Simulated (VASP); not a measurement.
Set up this calculation in VASP 6.6.1, as the native input.

```yaml
Task: electric field gradients
Functional: LDA
Potentials_or_basis: VASP PAW LDA potentials, release 64 (Ta_pv, Ru_pv)
Cutoff: 400 eV
k_mesh: 11 × 11 × 10
Occupations: fermi-dirac, width 0.05 eV
Spin: no spin polarisation
Dipole_correction: no
Further_INCAR_settings: ALGO = Normal; EDIFF = 1e-08; NBANDS = 20
```

The structure of TaRu lies in POSCAR:

```
TaRu
1.0
    3.0530000000      0.0000000000      0.0000000000
    0.0000000000      3.0530000000      0.0000000000
    0.0000000000      0.0000000000      3.4228900000
Ta Ru
1 1
Direct
    0.5000000000      0.5000000000      0.5000000000
    0.0000000000      0.0000000000      0.0000000000
```

This cell differs from its parent crystal: zz strain of +1 %.

The input as run:

INCAR

```
SYSTEM = TaRu
ALGO     = Normal         ! electronic algorithm
EDIFF    = 1E-8           ! SCF threshold, eV
ENCUT    = 400            ! plane-wave cutoff, eV
GGA_COMPAT= .False.      
ISIF     = 2              ! what is computed and relaxed
ISMEAR   = -1             ! smearing method
LASPH    = .True.         ! aspherical terms in the spheres
LCHARG   = .False.        ! write CHGCAR
LEFG     = .True.       
LREAL    = .False.        ! projectors in reciprocal space
LWAVE    = .False.        ! write WAVECAR
NBANDS   = 20             ! bands
NELM     = 120            ! most SCF steps
PREC     = Accurate       ! precision mode
SIGMA    = 0.05           ! smearing width, eV
```

KPOINTS

```
k-points
0
Gamma
  11 11 10
  0 0 0
```

Potentials or basis: VASP PAW LDA potentials, release 64 (Ta_pv, Ru_pv).

Run with:

```console
$ cat potpaw_LDA.64/Ta_pv/POTCAR potpaw_LDA.64/Ru_pv/POTCAR > POTCAR
$ mpirun -np 1 vasp_std > vasp.out
```

It gave:

```yaml
Pressure: -12.3 GPa
Band_gap_on_the_k_mesh: zero (an odd number of electrons rules out a gap without spin polarisation)
Largest_electric_field_gradient_by_atom: Ta +14.0; Ru +26.0 V/Å²
```

Caveat: the cell differs from its parent crystal (zz strain of +1 %); the cell stands under tension; without QUAD_EFG the Cq values of the log hold for a quadrupole moment of 1 mb, not for the nuclei; spin-orbit coupling is left out, which moves the levels of the heavy elements.

Wall time 37 s on 1 thread of Intel(R) Xeon(R) Processor (Emerald Rapids), with other jobs on the host, peak memory 0.16 GiB.
